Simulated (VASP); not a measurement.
Write the native input for VASP 6.6.1 that does the following.

| Property | Result |
| --- | --- |
| Task | single point |
| Functional | PBE |
| Potentials or basis | VASP PAW PBE potentials, release 64 (Fe, Cl, Sr_sv) |
| Cutoff | 520 eV |
| k mesh | 5 × 5 × 5 |
| Occupations | fermi-dirac, width 0.1 eV |
| Spin | no spin polarisation |
| Dipole correction | no |
| Further INCAR settings | ALGO = Normal; EDIFF = 1e-06; NBANDS = 26 |

The structure of Sr2FeCl lies in POSCAR:

```
Sr2FeCl
1.0
    2.0022302633      3.4679645445      0.0000001649
   -2.0022302633      3.4679645445      0.0000001649
    0.0000000000     -2.3119767542      8.2270476572
Fe Cl Sr
1 1 2
Direct
    0.5000000000      0.5000000000      0.5000000000
    0.0000000000      0.0000000000      0.0000000000
    0.2441055157      0.2441055157      0.7323165471
    0.7558944843      0.7558944843      0.2676834529
```

The input as run:

INCAR

```
ALGO = Normal ; EDIFF = 1E-6
ENCUT = 520 ; GGA = PE
ISIF = 2 ; ISMEAR = -1
LASPH = True ; LCHARG = False
LREAL = False ; LWAVE = False
NBANDS = 26 ; NELM = 80
PREC = Accurate ; SIGMA = 0.1
```

KPOINTS

```
k-points
0
Gamma
  5 5 5
```

Potentials or basis: VASP PAW PBE potentials, release 64 (Fe, Cl, Sr_sv).

The run is started by

```console
$ cat potpaw_PBE.64/Fe/POTCAR potpaw_PBE.64/Cl/POTCAR potpaw_PBE.64/Sr_sv/POTCAR > POTCAR
$ mpirun -np 1 vasp_std > vasp.out
```

Results of the run:

```json
{"Pressure": "0.1 GPa", "Largest force": "0.008 eV/Å"}
```

Caveat: the k points lie up to 0.37 Å⁻¹ apart; an odd number of electrons without spin polarisation forces a metal; a magnetic or distorted state may lie lower; the run has no spin polarisation.

Run time: 38 s on 1 thread of Intel(R) Xeon(R) 6975P-C (Granite Rapids), on a shared host, peak memory 0.26 GiB.
